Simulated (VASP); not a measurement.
# MoS2 (r.ap) in VASP: single point with PBEsol

Aim: the single point of MoS2 (r.ap) with PBEsol.

All numbers are computed with VASP 6.6.1; they aren't measurements. Logs are shortened: lines on timing, memory, paths and dates and some standing lists are left out, and cuts for length are marked.

## 1. The cell of the first run

The cell holds a slab with vacuum, 3 atoms: a = 3.205 Å, b = 3.205 Å, c = 24.520 Å, α = 90.00°, β = 90.00°, γ = 120.00°.

## 2. Single point, PBEsol

INCAR

```
  PREC = Accurate
  ENCUT = 400
  EDIFF = 1E-6
  ISMEAR = 0
  SIGMA = 0.04
  LREAL = False
  LASPH = True
  NELM = 120
  ALGO = Normal
  ISIF = 2
  LWAVE = False
  LCHARG = False
  LDIPOL = True
  IDIPOL = 3
  DIPOL = 0.5 0.5 0.371
  GGA = PS
  NBANDS = 20
  GGA_COMPAT = False
  NELMDL = -8
```

KPOINTS

```
regular mesh
0
Gamma
  12 12 1
```

POSCAR

```
MoS2
1.0
    3.2045863699      0.0000000000      0.0000000000
   -1.6022931850      2.7752532050      0.0000000000
    0.0000000000      0.0000000000     24.5200000000
S Mo
2 1
Direct
    0.6666666667      0.3333333333      0.3079016514
    0.6666666667      0.3333333333      0.4339474677
    0.3333333333      0.6666666667      0.3709471009
```

Potentials or basis: VASP PAW PBE potentials, release 64 (S, Mo_sv).

On the command line:

```sh
$ cat potpaw_PBE.64/S/POTCAR potpaw_PBE.64/Mo_sv/POTCAR > POTCAR
$ mpirun -np 1 vasp_std > vasp.out
```

OUTCAR:

```text
PREC = Accurate
   ENCUT = 400
   EDIFF = 1E-6
   ISMEAR = 0
   LREAL = False
   LASPH = True
   NELM = 120
   ISIF = 2
   GGA = PS
   NELMDL = -8

 ion  position               nearest neighbor table
   1  0.667  0.333  0.308-   3 2.41   3 2.41   3 2.41
   2  0.667  0.333  0.434-   3 2.41   3 2.41   3 2.41
   3  0.333  0.667  0.371-   2 2.41   2 2.41   2 2.41   1 2.41   1 2.41   1 2.41

  LATTYP: Found a hexagonal cell.
 ALAT       =     3.2045863699
 C/A-ratio  =     7.6515335116

  Lattice vectors:

 A1 = (   3.2045863699,   0.0000000000,   0.0000000000)
 A2 = (  -1.6022931850,   2.7752532050,   0.0000000000)
 A3 = (   0.0000000000,   0.0000000000,  24.5200000000)

Analysis of symmetry for initial positions (statically):
=====================================================================
 Subroutine PRICEL returns:
 Original cell was already a primitive cell.

 Routine SETGRP: Setting up the symmetry group for a
 hexagonal supercell.

 Subroutine GETGRP returns: Found  6 space group operations
 (whereof  6 operations were pure point group operations)
 out of a pool of 24 trial point group operations.

The static configuration has the point symmetry C_3v.

Analysis of symmetry for dynamics (positions and initial velocities):
=====================================================================
 Subroutine PRICEL returns:
 Original cell was already a primitive cell.

 Routine SETGRP: Setting up the symmetry group for a
 hexagonal supercell.

 Subroutine GETGRP returns: Found  6 space group operations
 (whereof  6 operations were pure point group operations)
 out of a pool of 24 trial point group operations.

The dynamic configuration has the point symmetry C_3v.

 Subroutine INISYM returns: Found  6 space group operations
 (whereof  6 operations are pure point group operations),
 and found     1 'primitive' translations

----------------------------------------------------------------------------------------

                                     Primitive cell

  volume of cell :     218.0696

  direct lattice vectors                    reciprocal lattice vectors
     3.204586370  0.000000000  0.000000000     0.312052753  0.180163741  0.000000000
    -1.602293185  2.775253205  0.000000000     0.000000000  0.360327482  0.000000000
     0.000000000  0.000000000 24.520000000     0.000000000  0.000000000  0.040783034

  length of vectors
     3.204586370  3.204586370 24.520000000     0.360327482  0.360327482  0.040783034

  position of ions in fractional coordinates (direct lattice)
     0.666666667  0.333333333  0.307901651
     0.666666667  0.333333333  0.433947468
     0.333333333  0.666666667  0.370947101

  ion indices of the primitive-cell ions
   primitive index   ion index
                 1           1
                 2           2
                 3           3

----------------------------------------------------------------------------------------

 KPOINTS: regular mesh

Automatic generation of k-mesh.
 Grid dimensions read from file:
 generate k-points for:   12   12    1

 Generating k-lattice:

  Cartesian coordinates                     Fractional coordinates (reciprocal lattice)
     0.026004396  0.015013645  0.000000000     0.083333333  0.000000000  0.000000000
     0.000000000  0.030027290  0.000000000     0.000000000  0.083333333  0.000000000
     0.000000000  0.000000000  0.040783034     0.000000000  0.000000000  1.000000000

  Length of vectors
     0.030027290  0.030027290  0.040783034

  Shift w.r.t. Gamma in fractional coordinates (k-lattice)
     0.000000000  0.000000000  0.000000000

 Subroutine IBZKPT returns following result:
 ===========================================

 Found     19 irreducible k-points:

 Following reciprocal coordinates:
            Coordinates               Weight
  0.000000  0.000000  0.000000      1.000000
  0.083333  0.000000  0.000000      6.000000
  0.166667  0.000000  0.000000      6.000000
  0.250000  0.000000  0.000000      6.000000
  0.333333  0.000000  0.000000      6.000000
  0.416667  0.000000  0.000000      6.000000
[... 11 lines left out ...]
  0.333333  0.250000  0.000000     12.000000
  0.333333  0.333333  0.000000      2.000000
   k-points           NKPTS =     19   k-points in BZ     NKDIM =     19   number of bands    NBANDS=     20
   number of dos      NEDOS =    301   number of ions     NIONS =      3
   total plane-waves  NPLWV =  92160
   dimension x,y,z NGX =    24 NGY =   24 NGZ =  160
   dimension x,y,z NGXF=    48 NGYF=   48 NGZF=  320
   ions per type =               2   1
   NGX,Y,Z   is equivalent  to a cutoff of  12.45, 12.45, 10.85 a.u.
   NGXF,Y,Z  is equivalent  to a cutoff of  24.90, 24.90, 21.70 a.u.
 SYSTEM =  unknown system
   PREC   = accura    normal or accurate (medium, high low for compatibility)
   ISTART =      0    job   : 0-new  1-cont  2-samecut
   ICHARG =      2    charge: 1-file 2-atom 10-const
   ISPIN  =      1    spin polarized calculation?
   LNONCOLLINEAR =      F non collinear calculations
   LSORBIT =      F    spin-orbit coupling
   LASPH  =      T    aspherical Exc in radial PAW
   ENCUT  =  400.0 eV  29.40 Ry    5.42 a.u.   5.23  5.23 39.99*2*pi/ulx,y,z
   NELM   =    120;   NELMIN=  2; NELMDL= -8     # of ELM steps
   EDIFF  = 0.1E-05   stopping-criterion for ELM
   LREAL  =      F    real-space projection
   EDIFFG = 0.1E-04   stopping-criterion for IOM
   NSW    =      0    number of steps for IOM
   IBRION =     -1    ionic relax: 0-MD 1-quasi-New 2-CG
   NFREE  =      0    steps in history (QN), initial steepest desc. (CG)
   ISIF   =      2    stress and relaxation
   ISYM   =      2    0-nonsym 1-usesym 2-fastsym
   POTIM  = 0.5000    time-step for ionic-motion
   TEBEG  =    0.0;   TEEND  =   0.0 temperature during run
   PSTRESS=    0.0 pullay stress
   NELECT =      26.0000    total number of electrons
   NUPDOWN=      -1.0000    fix difference up-down
   EMIN   =  10.00;   EMAX   =-10.00  energy-range for DOS
   EFERMI =   0.00;   METHOD = LEGACY
   ISMEAR =     0;   SIGMA  =   0.04  broadening in eV -4-tet -1-fermi 0-gaus
   EFERMI_NEDOS =   21; number of points for ismear=-14 and -15
   IALGO  =     38    algorithm
   IMIX   =      4    mixing-type and parameters
     AMIX     =   0.40;   BMIX     =  1.00
     AMIX_MAG =   1.60;   BMIX_MAG =  1.00
  volume/ion in A,a.u.               =      72.69       490.54
  Fermi-wavevector in a.u.,A,eV,Ry     =   0.805751  1.522649  8.833377  0.649235
  Thomas-Fermi vector in A             =   1.914055
   LORBIT       =      0    0 simple, 1 ext, 2 COOP (PROOUT), +10 PAW based schemes
   GGA     = PS    functional components
   LHFCALC =     F    Hartree Fock is set to
   AEXX    =    0.0000 exact exchange contribution
   IVDW    =     0    specifies the selected vdW correction
   LEPSILON=     F    determine dielectric tensor
   LRPA    =     F    only Hartree local field effects (RPA)
 non-spin polarized calculation
 Gauss-broadening in eV      SIGMA  =   0.04
  energy-cutoff  :      400.00
  volume of cell :      218.07
 maximum number of plane-waves:      4004
 NGX is ok and might be reduce to    24
   NGX = 11   NGY = 11   NGZ = 79

 dipolmoment           0.000000      0.000000     -0.000152 electrons x Angstroem

 number of electron      25.9999999 magnetization

 dipolmoment           0.000000      0.000000      0.000044 electrons x Angstroem

 Free energy of the ion-electron system (eV)
  ---------------------------------------------------
  ext. energy  EPLUGINS =         0.00000000
  ---------------------------------------------------
  free energy    TOTEN  =       -23.38536523 eV

  energy without entropy =      -23.38536523  energy(sigma->0) =      -23.38536523

 E-fermi :  -2.5612     XC(G=0):  -3.1126

 val. band max:       -2.7474398876   @ k =   0.0000   0.0000   0.0000
 cond. band min:      -1.3013678101   @ k =   0.3333   0.3333   0.0000
 fundamental gap:      1.4460720776
 Fermi energy:        -2.5612325046

 k-point     1 :       0.0000    0.0000    0.0000
  band No.  band energies     occupation
      1     -63.6244      2.00000
      2     -37.7928      2.00000
      3     -37.6057      2.00000
      4     -37.6057      2.00000
      5     -16.8914      2.00000
      6     -15.5283      2.00000
[... 12 lines left out ...]
     19       2.8650      0.00000
     20       3.1743      0.00000

 k-point     2 :       0.0833    0.0000    0.0000
  band No.  band energies     occupation
      1     -63.6220      2.00000
      2     -37.7882      2.00000
      3     -37.6301      2.00000
      4     -37.6112      2.00000
      5     -16.7905      2.00000
      6     -15.4887      2.00000
[... 12 lines left out ...]
     19       2.9985      0.00000
     20       3.4196      0.00000

 k-point     3 :       0.1667    0.0000    0.0000
  band No.  band energies     occupation
      1     -63.6157      2.00000
      2     -37.7753      2.00000
      3     -37.6961      2.00000
      4     -37.6264      2.00000
      5     -16.5040      2.00000
      6     -15.3762      2.00000
[... 12 lines left out ...]
     19       3.3880      0.00000
     20       3.8599      0.00000

 k-point     4 :       0.2500    0.0000    0.0000
  band No.  band energies     occupation
      1     -63.6070      2.00000
      2     -37.7851      2.00000
      3     -37.7576      2.00000
      4     -37.6470      2.00000
      5     -16.0811      2.00000
      6     -15.2114      2.00000
[... 12 lines left out ...]
     19       3.9995      0.00000
     20       4.5046      0.00000

 k-point     5 :       0.3333    0.0000    0.0000
  band No.  band energies     occupation
      1     -63.5983      2.00000
      2     -37.8729      2.00000
      3     -37.7398      2.00000
      4     -37.6676      2.00000
      5     -15.6090      2.00000
      6     -15.0310      2.00000
[... 12 lines left out ...]
     19       4.6894      0.00000
     20       5.0059      0.00000

 k-point     6 :       0.4167    0.0000    0.0000
  band No.  band energies     occupation
      1     -63.5919      2.00000
      2     -37.9363      2.00000
      3     -37.7268      2.00000
      4     -37.6826      2.00000
      5     -15.2189      2.00000
      6     -14.8866      2.00000
[... 12 lines left out ...]
     19       4.9600      0.00000
     20       5.1298      0.00000

 k-point     7 :       0.5000    0.0000    0.0000
  band No.  band energies     occupation
      1     -63.5895      2.00000
      2     -37.9594      2.00000
      3     -37.7220      2.00000
      4     -37.6880      2.00000
      5     -15.0633      2.00000
      6     -14.8307      2.00000
[... 12 lines left out ...]
     19       5.0288      0.00000
     20       5.3985      0.00000
[... 162 lines left out ...]
 k-point    15 :       0.3333    0.1667    0.0000
  band No.  band energies     occupation
      1     -63.5895      2.00000
      2     -37.9153      2.00000
      3     -37.7335      2.00000
      4     -37.7220      2.00000
      5     -15.0827      2.00000
      6     -14.8141      2.00000
[... 12 lines left out ...]
     19       5.7899      0.00000
     20       5.8263      0.00000

 k-point    16 :       0.4167    0.1667    0.0000
  band No.  band energies     occupation
      1     -63.5875      2.00000
      2     -37.9306      2.00000
      3     -37.7431      2.00000
      4     -37.7179      2.00000
      5     -14.9470      2.00000
      6     -14.7605      2.00000
[... 12 lines left out ...]
     19       6.2565      0.00000
     20       6.3204      0.00000

 k-point    17 :       0.2500    0.2500    0.0000
  band No.  band energies     occupation
      1     -63.5895      2.00000
      2     -37.8945      2.00000
      3     -37.7547      2.00000
      4     -37.7220      2.00000
      5     -15.0891      2.00000
      6     -14.8085      2.00000
[... 12 lines left out ...]
     19       5.4962      0.00000
     20       5.8484      0.00000

 k-point    18 :       0.3333    0.2500    0.0000
  band No.  band energies     occupation
      1     -63.5863      2.00000
      2     -37.8990      2.00000
      3     -37.7899      2.00000
      4     -37.7155      2.00000
      5     -14.8799      2.00000
      6     -14.7177      2.00000
[... 12 lines left out ...]
     19       5.3364      0.00000
     20       6.4607      0.00000

 k-point    19 :       0.3333    0.3333    0.0000
  band No.  band energies     occupation
      1     -63.5852      2.00000
      2     -37.8732      2.00000
      3     -37.8304      2.00000
      4     -37.7131      2.00000
      5     -14.8046      2.00000
      6     -14.6796      2.00000
[... 12 lines left out ...]
     19       4.7818      0.00000
     20       6.7587      0.00000

------------------------ aborting loop because EDIFF is reached ----------------------------------------

 vacuum level on the upper side and lower side of the slab       (xc-potential included)        -0.012        -0.013

  FORCE on cell =-STRESS in cart. coord.  units (eV):
  Direction    XX          YY          ZZ          XY          YZ          ZX
  --------------------------------------------------------------------------------------
  -------------------------------------------------------------------------------------
  Total       -2.0741501     -2.0741501     -0.5928601      0.0000000     -0.0000000      0.0000000
  in kB      -15.2389731    -15.2389731     -4.3557980      0.0000000     -0.0000000      0.0000000
  external PRESSURE =     -11.6112481 kB  Pullay stress =       0.0000000 kB

 VOLUME and BASIS-vectors are now :
 -----------------------------------------------------------------------------
  energy-cutoff  :      400.00
  volume of cell :      218.07
      direct lattice vectors                 reciprocal lattice vectors
     3.204586370  0.000000000  0.000000000     0.312052753  0.180163741  0.000000000
    -1.602293185  2.775253205  0.000000000     0.000000000  0.360327482  0.000000000
     0.000000000  0.000000000 24.520000000     0.000000000  0.000000000  0.040783034

 POSITION                                       TOTAL-FORCE (eV/Angst)
 -----------------------------------------------------------------------------------
      1.60229      0.92508      7.54975        -0.000000      0.000000      0.163787
      1.60229      0.92508     10.64039        -0.000000      0.000000     -0.147650
     -0.00000      1.85017      9.09562         0.000000     -0.000000     -0.016137
 -----------------------------------------------------------------------------------
    total drift:                                0.000000      0.000000      0.000807

  FREE ENERGIE OF THE ION-ELECTRON SYSTEM (eV)
  ---------------------------------------------------
  free  energy   TOTEN  =       -23.3853652339 eV

  energy  without entropy=      -23.3853652339  energy(sigma->0) =      -23.38536523

 vacuum level on the upper side and lower side of the slab         3.089         3.091
```

Wall time 50 s (1 thread of Intel Xeon 6975P-C (Granite Rapids), shared host); peak memory 0.27 GiB.

Results:

* Free energy: -23.3854 eV
* Largest force: 0.164 eV/Å
* Band gap on the k mesh: 1.45 eV, indirect (least direct gap 1.59 eV)

Forces on the atoms (eV/Å):
```
S    0.000  0.000  0.164
S    0.000  0.000 -0.148
Mo   0.000  0.000 -0.016
```

Levels at points of the mesh, in eV from the valence-band top:
| k point | band 9 | band 10 | band 11 | band 12 | band 13 | band 14 | band 15 | band 16 | band 17 | band 18 |
| --- | --- | --- | --- | --- | --- | --- | --- | --- | --- | --- |
| (0.00, 0.00, 0.00) | -2.81 | -1.77 | -1.69 | -1.69 | 0.00 | 2.62 | 2.62 | 2.93 | 2.93 | 5.38 |
| (0.50, 0.00, 0.00) | -4.17 | -3.32 | -1.88 | -1.15 | -0.73 | 2.06 | 2.59 | 3.76 | 4.23 | 6.00 |

Caveat: the PAW data sets were made with another functional, which shifts forces and pressure a little.
